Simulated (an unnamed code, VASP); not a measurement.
# Two plane-wave programs on Ti

```xyz
1
Lattice="0.0000 1.9285 2.0808 1.9285 0.0000 2.0808 1.9285 1.9285 0.0000" Properties=species:S:1:pos:R:3 pbc="T T T"
Ti    0.0000    0.0000    0.0000
```

Change from the starting cell: strain -0.050 along x and y, +0.025 along z, atoms carried along.

Alike in both runs: task single point; functional r2SCAN; k mesh 20 × 20 × 20; occupations gaussian, width 0.15 eV; no spin polarisation.

```csv
,VASP,unnamed code
version,VASP 6.6.1,unnamed code
potentials or method,"VASP PAW PBE potentials, release 64 (Ti_sv)","scalar-relativistic, plane waves, PAW"
plane-wave cutoff (eV),520,500
valence electrons in the cell,12,12
```

```tsv
	VASP	unnamed code	unnamed code less VASP
gap on the k mesh at the Fermi level (eV)	none	none	-
pressure (GPa)	15.9	15.3	-0.60
traceless stress, the component that is largest in VASP (GPa)	-1.26	-1.21	+0.045
```

VASP's potentials were made for PBE, not for r2SCAN. A gap of «none» marks a metal or a gap that the smearing closes. The functional is the same, so the differences come from potentials, cutoffs and numerics.

Time and hardware:

- unnamed code: 13 s of wall time on 1 thread of an Arm Neoverse V1, started by `dft run input.yaml --threads 1 --pin off --max-ram 2560MiB --backend cpu --events-out ev --progress --plain --runs-dir out`.

Each time is that of a single run on a host shared with other jobs, which can slow it. A run may also have computed things that aren't shown. The unnamed code was a development build.
